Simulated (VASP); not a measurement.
Wanted: the native input for a VASP 6.6.1 run.

```
Task                   : single point
Functional             : PBE
Potentials or basis    : VASP PAW PBE potentials, release 64 (Tm, In_d, O)
Cutoff                 : 600 eV
k mesh                 : 4 × 4 × 3
Occupations            : gaussian, width 0.15 eV
Spin                   : no spin polarisation
Dipole correction      : no
Further INCAR settings : ALGO = Normal; EDIFF = 1e-06; NBANDS = 32
```

The structure of TmInO2 lies in POSCAR:

```
TmInO2
1.0
    3.3813644679      0.0000000025      0.0000000000
   -1.6906822361      2.9283475274      0.0000000000
    0.0000000000      0.0000000000      6.7074207685
Tm In O
1 1 2
Direct
    0.0000000000      0.0000000000      0.0000000000
    0.0000000000      0.0000000000      0.5000000000
    0.3333333333      0.6666666667      0.1679329681
    0.6666666667      0.3333333333      0.8320670319
```

The cell was generated, and may not be a known phase.

These files were run (other wordings do the same):

INCAR

```
PREC = Accurate
ENCUT = 600
EDIFF = 1E-6
ISMEAR = 0
SIGMA = 0.15
LREAL = False
LASPH = True
NELM = 200
ALGO = Normal
ISIF = 2
LWAVE = False
LCHARG = True
GGA = PE
LELF = True
LVHAR = True
NBANDS = 32
GGA_COMPAT = False
LMAXMIX = 6
```

KPOINTS

```
Automatic mesh
0
Gamma
  4 4 3
```

Potentials or basis: VASP PAW PBE potentials, release 64 (Tm, In_d, O).

The run is started by

```console
$ cat potpaw_PBE.64/Tm/POTCAR potpaw_PBE.64/In_d/POTCAR potpaw_PBE.64/O/POTCAR > POTCAR
$ mpirun -np 1 vasp_std > vasp.out
```

Results of the run:

| Property | Result |
| --- | --- |
| Pressure | -0.3 GPa |
| Largest force | 0.221 eV/Å |
| Band gap on the k mesh | zero (bands 24 and 25 overlap by 0.35 eV) |

Caveat: the k points lie up to 0.54 Å⁻¹ apart; spin-orbit coupling is left out, which moves the levels of the heavy elements; the run has no spin polarisation; semilocal functionals describe open f shells poorly, which spoils levels, moments and volumes.

It took 3 min on 1 thread of Intel Xeon 8481C, with other jobs on the host, peak memory 0.22 GiB.
